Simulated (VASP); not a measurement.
System: Ti8PN6 (a cell with a defect).

```
Ti P N
1.0
     0.00000    4.24659    4.24659
     4.24659    0.00000    4.24659
     4.24659    4.24659    0.00000
Ti P N
8 1 6
Direct
  0.00061 0.00314 0.98525
  0.00062 0.00314 0.51352
  0.99355 0.50527 0.00185
  0.92776 0.58464 0.49506
  0.50271 0.99609 0.00186
  0.58205 0.93028 0.49510
  0.49694 0.49943 0.01336
  0.49694 0.49943 0.49280
  0.24265 0.24510 0.50738
  0.24196 0.77729 0.24164
  0.25738 0.72375 0.76070
  0.77475 0.24446 0.24166
  0.72121 0.25987 0.76072
  0.74789 0.75043 0.21972
  0.74789 0.75043 0.78449
```

Base run:

| Quantity | Value |
| --- | --- |
| Program | VASP 6.6.1 |
| Functional | PBEsol |
| Potentials or basis | VASP PAW PBE potentials, release 64 (Ti_sv, P, N) |
| Cutoff | 520 eV |
| k mesh | 4 × 4 × 4 |
| Occupations | methfessel-paxton, width 0.1 eV |
| Spin | no spin polarisation |

Its results: band gap on the k mesh zero (an odd number of electrons rules out a gap without spin polarisation); pressure 17.3 GPa; largest force 0.216 eV/Å.

Problem. The run is repeated on the same cell with these changes: functional from PBEsol to LDA; potentials or basis from VASP PAW PBE potentials, release 64 (Ti_sv, P, N) to VASP PAW LDA potentials, release 64 (Ti_sv, P, N). What comes out?

Solution. Band gap on the k mesh zero (an odd number of electrons rules out a gap without spin polarisation); pressure 11.3 GPa; largest force 0.436 eV/Å.

Caveats: an odd number of electrons without spin polarisation forces a metal; a magnetic or distorted state may lie lower; the PAW data sets were made with another functional, which shifts forces and pressure a little (at least some runs).

Wall times with 15 atoms in the input: PBEsol single point, 15 min; LDA single point, 17 min. They ran on one MPI rank of virtual AMD Turin. Launch command: `mpirun -np 1 vasp_std > vasp.out`. This isn't a like-for-like benchmark. The hosts were shared, so the times are rough.
